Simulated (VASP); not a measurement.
# Ti (Fd-3m) in VASP: notebook

Runs on Ti. Level: PBE. Tasks: single point, relaxation of cell and atoms.

Program: VASP 6.6.1. These are calculated values, not measurements. Logs are shortened: lines on timing, memory, paths and dates and some standing lists are left out, and cuts for length are marked.

## (1) The cell of the first run

Symmetry: Fd-3m, No. 227, cubic system. Conventional cell: a = 5.790 Å, b = 5.790 Å, c = 5.790 Å, α = 90.00°, β = 90.00°, γ = 90.00°. Ti (site symmetry -43m) has 4 Ti at 2.51 Å within 3.3 Å.

## (2) Single point, PBE (volume scaled by 1.06)

INCAR reads:

```
  PREC = Accurate
  ENCUT = 520
  EDIFF = 1E-6
  ISMEAR = -1
  SIGMA = 0.05
  LREAL = False
  LASPH = True
  NELM = 80
  ALGO = Normal
  ISIF = 2
  LWAVE = False
  LCHARG = False
  GGA = PE
  NBANDS = 19
```

KPOINTS reads:

```
regular mesh
0
Gamma
  11 11 11
```

POSCAR reads:

```
Ti
1.0
    0.0000000000      2.8952245164      2.8952245164
    2.8952245164      0.0000000000      2.8952245164
    2.8952245164      2.8952245164      0.0000000000
Ti
2
Direct
    0.0000000000      0.0000000000      0.0000000000
    0.2500000000      0.2500000000      0.2500000000
```

Potentials or basis: VASP PAW PBE potentials, release 64 (Ti_sv).

Command:

```bash
> cat potpaw_PBE.64/Ti_sv/POTCAR > POTCAR
> mpirun -np 1 vasp_std > vasp.out
```

OUTCAR:

```text
PREC = Accurate
   ENCUT = 520
   EDIFF = 1E-6
   ISMEAR = -1
   LREAL = False
   LASPH = True
   NELM = 80
   ISIF = 2
   GGA = PE

 ion  position               nearest neighbor table
   1  0.000  0.000  0.000-   2 2.51   2 2.51   2 2.51   2 2.51
   2  0.250  0.250  0.250-   1 2.51   1 2.51   1 2.51   1 2.51

  LATTYP: Found a face centered cubic cell.
 ALAT       =     5.7904490328

  Lattice vectors:

 A1 = (   0.0000000000,   2.8952245164,   2.8952245164)
 A2 = (   2.8952245164,   0.0000000000,   2.8952245164)
 A3 = (   2.8952245164,   2.8952245164,   0.0000000000)

Analysis of symmetry for initial positions (statically):
=====================================================================
 Subroutine PRICEL returns:
 Original cell was already a primitive cell.

 Routine SETGRP: Setting up the symmetry group for a
 face centered cubic supercell.

 Subroutine GETGRP returns: Found 48 space group operations
 (whereof 24 operations were pure point group operations)
 out of a pool of 48 trial point group operations.

The static configuration has the point symmetry T_d .
 The point group associated with its full space group is O_h .

Analysis of symmetry for dynamics (positions and initial velocities):
=====================================================================
 Subroutine PRICEL returns:
 Original cell was already a primitive cell.

 Routine SETGRP: Setting up the symmetry group for a
 face centered cubic supercell.

 Subroutine GETGRP returns: Found 48 space group operations
 (whereof 24 operations were pure point group operations)
 out of a pool of 48 trial point group operations.

The dynamic configuration has the point symmetry T_d .
 The point group associated with its full space group is O_h .

 Subroutine INISYM returns: Found 48 space group operations
 (whereof 24 operations are pure point group operations),
 and found     1 'primitive' translations

----------------------------------------------------------------------------------------

                                     Primitive cell

  volume of cell :      48.5374

  direct lattice vectors                    reciprocal lattice vectors
     0.000000000  2.895224516  2.895224516    -0.172698178  0.172698178  0.172698178
     2.895224516  0.000000000  2.895224516     0.172698178 -0.172698178  0.172698178
     2.895224516  2.895224516  0.000000000     0.172698178  0.172698178 -0.172698178

  length of vectors
     4.094465777  4.094465777  4.094465777     0.299122019  0.299122019  0.299122019

  position of ions in fractional coordinates (direct lattice)
     0.000000000  0.000000000  0.000000000
     0.250000000  0.250000000  0.250000000

  ion indices of the primitive-cell ions
   primitive index   ion index
                 1           1
                 2           2

----------------------------------------------------------------------------------------

 KPOINTS: regular mesh

Automatic generation of k-mesh.
 Grid dimensions read from file:
 generate k-points for:   11   11   11

 Generating k-lattice:

  Cartesian coordinates                     Fractional coordinates (reciprocal lattice)
    -0.015699834  0.015699834  0.015699834     0.090909091  0.000000000  0.000000000
     0.015699834 -0.015699834  0.015699834     0.000000000  0.090909091  0.000000000
     0.015699834  0.015699834 -0.015699834     0.000000000  0.000000000  0.090909091

  Length of vectors
     0.027192911  0.027192911  0.027192911

  Shift w.r.t. Gamma in fractional coordinates (k-lattice)
     0.000000000  0.000000000  0.000000000

 Subroutine IBZKPT returns following result:
 ===========================================

 Found     56 irreducible k-points:

 Following reciprocal coordinates:
            Coordinates               Weight
  0.000000  0.000000  0.000000      1.000000
  0.090909  0.000000  0.000000      8.000000
  0.181818  0.000000  0.000000      8.000000
  0.272727  0.000000  0.000000      8.000000
  0.363636  0.000000  0.000000      8.000000
  0.454545  0.000000  0.000000      8.000000
[... 16 lines left out ...]
 -0.272727  0.181818  0.000000     24.000000
 -0.181818  0.181818  0.000000     12.000000
 [... further k-points ...]
   k-points           NKPTS =     56   k-points in BZ     NKDIM =     56   number of bands    NBANDS=     19
   number of dos      NEDOS =    301   number of ions     NIONS =      2
   total plane-waves  NPLWV =  27000
   dimension x,y,z NGX =    30 NGY =   30 NGZ =   30
   dimension x,y,z NGXF=    60 NGYF=   60 NGZF=   60
   ions per type =               2
   NGX,Y,Z   is equivalent  to a cutoff of  12.18, 12.18, 12.18 a.u.
   NGXF,Y,Z  is equivalent  to a cutoff of  24.36, 24.36, 24.36 a.u.
 SYSTEM =  unknown system
   PREC   = accura    normal or accurate (medium, high low for compatibility)
   ISTART =      0    job   : 0-new  1-cont  2-samecut
   ICHARG =      2    charge: 1-file 2-atom 10-const
   ISPIN  =      1    spin polarized calculation?
   LNONCOLLINEAR =      F non collinear calculations
   LSORBIT =      F    spin-orbit coupling
   LASPH  =      T    aspherical Exc in radial PAW
   ENCUT  =  520.0 eV  38.22 Ry    6.18 a.u.   7.61  7.61  7.61*2*pi/ulx,y,z
   NELM   =     80;   NELMIN=  2; NELMDL= -5     # of ELM steps
   EDIFF  = 0.1E-05   stopping-criterion for ELM
   LREAL  =      F    real-space projection
   EDIFFG = 0.1E-04   stopping-criterion for IOM
   NSW    =      0    number of steps for IOM
   IBRION =     -1    ionic relax: 0-MD 1-quasi-New 2-CG
   NFREE  =      0    steps in history (QN), initial steepest desc. (CG)
   ISIF   =      2    stress and relaxation
   ISYM   =      2    0-nonsym 1-usesym 2-fastsym
   POTIM  = 0.5000    time-step for ionic-motion
   TEBEG  =    0.0;   TEEND  =   0.0 temperature during run
   PSTRESS=    0.0 pullay stress
   NELECT =      24.0000    total number of electrons
   NUPDOWN=      -1.0000    fix difference up-down
   EMIN   =  10.00;   EMAX   =-10.00  energy-range for DOS
   EFERMI =   0.00;   METHOD = LEGACY
   ISMEAR =    -1;   SIGMA  =   0.05  broadening in eV -4-tet -1-fermi 0-gaus
   EFERMI_NEDOS =   21; number of points for ismear=-14 and -15
   IALGO  =     38    algorithm
   IMIX   =      4    mixing-type and parameters
     AMIX     =   0.40;   BMIX     =  1.00
     AMIX_MAG =   1.60;   BMIX_MAG =  1.00
  volume/ion in A,a.u.               =      24.27       163.77
  Fermi-wavevector in a.u.,A,eV,Ry     =   1.294552  2.446349 22.801543  1.675866
  Thomas-Fermi vector in A             =   2.426128
   LORBIT       =      0    0 simple, 1 ext, 2 COOP (PROOUT), +10 PAW based schemes
   GGA     = PE    functional components
   LHFCALC =     F    Hartree Fock is set to
   AEXX    =    0.0000 exact exchange contribution
   IVDW    =     0    specifies the selected vdW correction
   LEPSILON=     F    determine dielectric tensor
   LRPA    =     F    only Hartree local field effects (RPA)
 non-spin polarized calculation
  energy-cutoff  :      520.00
  volume of cell :       48.54
 maximum number of plane-waves:      1326
   NGX = 15   NGY = 15   NGZ = 15

 number of electron      23.9999990 magnetization

 Free energy of the ion-electron system (eV)
  ---------------------------------------------------
  ext. energy  EPLUGINS =         0.00000000
  ---------------------------------------------------
  free energy    TOTEN  =       -10.98074860 eV

  energy without entropy =      -10.91361703  energy(sigma->0) =      -10.94718281

 E-fermi :   4.8866     XC(G=0):  -9.7069

 val. band max:        4.8786091446   @ k =  -0.0909   0.0909   0.0000
 cond. band min:       4.8868403143   @ k =   0.3636   0.1818   0.0000
 fundamental gap:      0.0082311698
 Fermi energy:         4.8866265554

 k-point     1 :       0.0000    0.0000    0.0000
  band No.  band energies     occupation
      1     -51.8673      2.00000
      2     -51.4588      2.00000
      3     -28.2979      2.00000
      4     -28.2979      2.00000
      5     -28.2979      2.00000
      6     -27.6706      2.00000
[... 11 lines left out ...]
     18       8.5248      0.00000
     19       8.5248      0.00000

 k-point     2 :       0.0909    0.0000    0.0000
  band No.  band energies     occupation
      1     -51.8612      2.00000
      2     -51.4652      2.00000
      3     -28.3046      2.00000
      4     -28.3046      2.00000
      5     -28.2980      2.00000
      6     -27.6717      2.00000
[... 11 lines left out ...]
     18       8.5174      0.00000
     19       8.5174      0.00000

 k-point     3 :       0.1818    0.0000    0.0000
  band No.  band energies     occupation
      1     -51.8439      2.00000
      2     -51.4831      2.00000
      3     -28.3217      2.00000
      4     -28.3217      2.00000
      5     -28.2983      2.00000
      6     -27.6745      2.00000
[... 11 lines left out ...]
     18       8.4876      0.00000
     19       8.4876      0.00000

 k-point     4 :       0.2727    0.0000    0.0000
  band No.  band energies     occupation
      1     -51.8182      2.00000
      2     -51.5095      2.00000
      3     -28.3429      2.00000
      4     -28.3429      2.00000
      5     -28.2992      2.00000
      6     -27.6774      2.00000
[... 11 lines left out ...]
     18       8.4171      0.00000
     19       8.4171      0.00000

 k-point     5 :       0.3636    0.0000    0.0000
  band No.  band energies     occupation
      1     -51.7898      2.00000
      2     -51.5384      2.00000
      3     -28.3612      2.00000
      4     -28.3612      2.00000
      5     -28.3007      2.00000
      6     -27.6794      2.00000
[... 11 lines left out ...]
     18       8.2923      0.00000
     19       8.2923      0.00000
[... 334 lines left out ...]
      2     -51.5836      2.00000
      3     -28.4356      2.00000
      4     -28.3945      2.00000
      5     -28.1957      2.00000
      6     -27.7806      2.00000
[... 11 lines left out ...]
     18       8.1772      0.00000
     19       8.2507      0.00000

 k-point    22 :      -0.3636    0.1818    0.0000
  band No.  band energies     occupation
      1     -51.7546      2.00000
      2     -51.5743      2.00000
      3     -28.4354      2.00000
      4     -28.3823      2.00000
      5     -28.2066      2.00000
      6     -27.7690      2.00000
[... 11 lines left out ...]
     18       7.8005      0.00000
     19       8.5044      0.00000

 k-point    23 :      -0.2727    0.1818    0.0000
  band No.  band energies     occupation
      1     -51.7803      2.00000
      2     -51.5482      2.00000
      3     -28.4198      2.00000
      4     -28.3629      2.00000
      5     -28.2282      2.00000
      6     -27.7468      2.00000
[... 11 lines left out ...]
     18       7.7471      0.00000
     19       8.6315      0.00000

 k-point    24 :      -0.1818    0.1818    0.0000
  band No.  band energies     occupation
      1     -51.8084      2.00000
      2     -51.5195      2.00000
      3     -28.3910      2.00000
      4     -28.3418      2.00000
      5     -28.2550      2.00000
      6     -27.7192      2.00000
[... 11 lines left out ...]
     18       8.0219      0.00000
     19       8.6536      0.00000

 [... further k-points ...]
[... 5 lines left out ...]
  --------------------------------------------------------------------------------------
  -------------------------------------------------------------------------------------
  Total       -0.5560449     -0.5560449     -0.5560449      0.0000000     -0.0000000      0.0000000
  in kB      -18.3545469    -18.3545469    -18.3545469      0.0000000     -0.0000000      0.0000000
  external PRESSURE =     -18.3545469 kB  Pullay stress =       0.0000000 kB

 VOLUME and BASIS-vectors are now :
 -----------------------------------------------------------------------------
  energy-cutoff  :      520.00
  volume of cell :       48.54
      direct lattice vectors                 reciprocal lattice vectors
     0.000000000  2.895224516  2.895224516    -0.172698178  0.172698178  0.172698178
     2.895224516  0.000000000  2.895224516     0.172698178 -0.172698178  0.172698178
     2.895224516  2.895224516  0.000000000     0.172698178  0.172698178 -0.172698178

 POSITION                                       TOTAL-FORCE (eV/Angst)
 -----------------------------------------------------------------------------------
      0.00000      0.00000      0.00000        -0.000000      0.000000      0.000000
      1.44761      1.44761      1.44761         0.000000     -0.000000     -0.000000
 -----------------------------------------------------------------------------------
    total drift:                                0.000000     -0.000000      0.000000

  FREE ENERGIE OF THE ION-ELECTRON SYSTEM (eV)
  ---------------------------------------------------
  free  energy   TOTEN  =       -10.9807485973 eV

  energy  without entropy=      -10.9136170279  energy(sigma->0) =      -10.94718281
```

Wall time 36 s (1 thread of Intel Xeon Platinum 8488C (Sapphire Rapids), shared host); peak memory 0.18 GiB.

What came out:

```
Free energy            : -10.9807 eV
Pressure               : -1.8 GPa
Band gap on the k mesh : zero (band 12 reaches 4.92 eV, above the bottom of band 13 at 4.74 eV)
```

Levels at points of the mesh, in eV from the Fermi level:
```
           k point  band 10  band 11  band 12  band 13  band 14  band 15
(0.00, 0.00, 0.00)    -0.52    -0.52    -0.14    -0.14    -0.14     1.59
```

Caveat: the cell differs from its parent crystal (volume scaled by 1.06).

## (3) Relaxation of cell and atoms, PBE

This run uses another cell than the first one, of 33.37 Å³/atom, 1.375 times its volume.

INCAR reads:

```
  ALGO = Normal
  EDIFF = 1E-6
  EDIFFG = -0.005
  ENCUT = 600
  GGA = PE
  IBRION = 2
  ISIF = 3
  ISMEAR = -1
  LASPH = T
  LCHARG = F
  LREAL = F
  LWAVE = F
  NELM = 60
  NSW = 100
  PREC = Accurate
  SIGMA = 0.05
```

KPOINTS reads:

```
k-points
0
Gamma
  11 11 11
```

POSCAR reads:

```
Ti
1.0
    0.0000000000      3.2195088072      3.2195088072
    3.2195088072      0.0000000000      3.2195088072
    3.2195088072      3.2195088072      0.0000000000
Ti
2
Direct
    0.0000000000      0.0000000000      0.0000000000
    0.2500000000      0.2500000000      0.2500000000
```

Potentials or basis: VASP PAW PBE potentials, release 64 (Ti_sv).

Command:

```bash
> cat potpaw_PBE.64/Ti_sv/POTCAR > POTCAR
> mpirun -np 1 vasp_std > vasp.out
```

Wall time 3.7 min (1 thread of Intel Xeon Platinum 8488C (Sapphire Rapids), shared host); peak memory 0.25 GiB.

It converged, with:

```
Free energy                            : -11.0012 eV
Relaxed volume                         : 22.95 Å³/atom
Relaxed cell                           : a = 4.019 Å, b = 4.019 Å, c = 4.019 Å, α = 60.00°, β = 60.00°, γ = 60.00°
Space group after relaxing (to 0.05 Å) : Fd-3m (No. 227)
Energy gained by relaxing              : 262.5 meV/atom
Ionic steps                            : 6
Pressure after relaxing                : 0.0 GPa
Band gap on the k mesh                 : zero (band 12 reaches 5.38 eV, above the bottom of band 13 at 5.19 eV)
```

Step by step:
```
step  energy change (eV)  largest force (eV/Å)  pressure (GPa)  volume (Å³)
   1              0.0000                0.0000           -5.95        66.74
   2             -0.3686                0.0000           -4.29        55.46
   3             -0.5214                0.0000           -0.89        47.08
   4             -0.5244                0.0000            0.40        45.39
   5             -0.5249                0.0000           -0.04        45.90
   6             -0.5249                0.0000           -0.03        45.90
```

Final structure:
```
CELL_PARAMETERS angstrom
0.00000 2.84179 2.84179
2.84179 0.00000 2.84179
2.84179 2.84179 0.00000
ATOMIC_POSITIONS crystal
Ti 0.00000 0.00000 0.00000
Ti 0.25000 0.25000 0.25000
```

Levels at points of the mesh, in eV from the Fermi level:
| k point | band 9 | band 10 | band 11 | band 12 | band 13 | band 14 | band 15 | band 16 |
| --- | --- | --- | --- | --- | --- | --- | --- | --- |
| (0.00, 0.00, 0.00) | -4.80 | -0.60 | -0.60 | -0.14 | -0.14 | -0.14 | 1.68 | 1.68 |

Caveat: the volume moved by over 15 % at a fixed basis, so the end points are rough.
